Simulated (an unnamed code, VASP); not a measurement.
# Ni: VASP beside the unnamed code

```
Ni
1.0
    -1.32404    1.32404    1.32404
     1.32404   -1.32404    1.32404
     1.32404    1.32404   -1.32404
Ni
1
Direct
  0.00000 0.00000 0.00000
```

Alike in both runs: task single point; functional LDA; k mesh 18 × 18 × 18; occupations fermi-dirac, width 0.05 eV; collinear spin.

```csv
,VASP,unnamed code
version,VASP 6.6.1,unnamed code
potentials or method,"VASP PAW LDA potentials, release 64 (Ni), cutoff 520 eV","plane waves (420 eV) with PAW, scalar-relativistic"
valence electrons in the cell,10,18
```

```tsv
	VASP	unnamed code	unnamed code less VASP
pressure (GPa)	23.7	24.0	+0.32
net moment per atom (μB)	0.00	0.00	-0.001
```

LDA's correlation is that of Perdew and Zunger in VASP and of Perdew and Wang (1992) in the unnamed code. VASP's potentials hold 10 valence electrons a cell and the unnamed code's 18, so a difference there can come from the potentials and not from the codes. The unnamed code's warnings: seeded moment not kept.

Time and hardware:

|  | VASP | unnamed code |
| --- | --- | --- |
| wall time | not given | 2.2 s |
| run on | 1 core | 2 threads |
| processor | Intel Xeon 8259CL | AMD EPYC 9R45 (Zen 5) |
| launch command | `mpirun -np 1 vasp_std > vasp.out` | not recorded |

Each time is that of a single run on a host shared with other jobs, which can slow it. A run may also have computed things that aren't shown. The unnamed code was a development build.
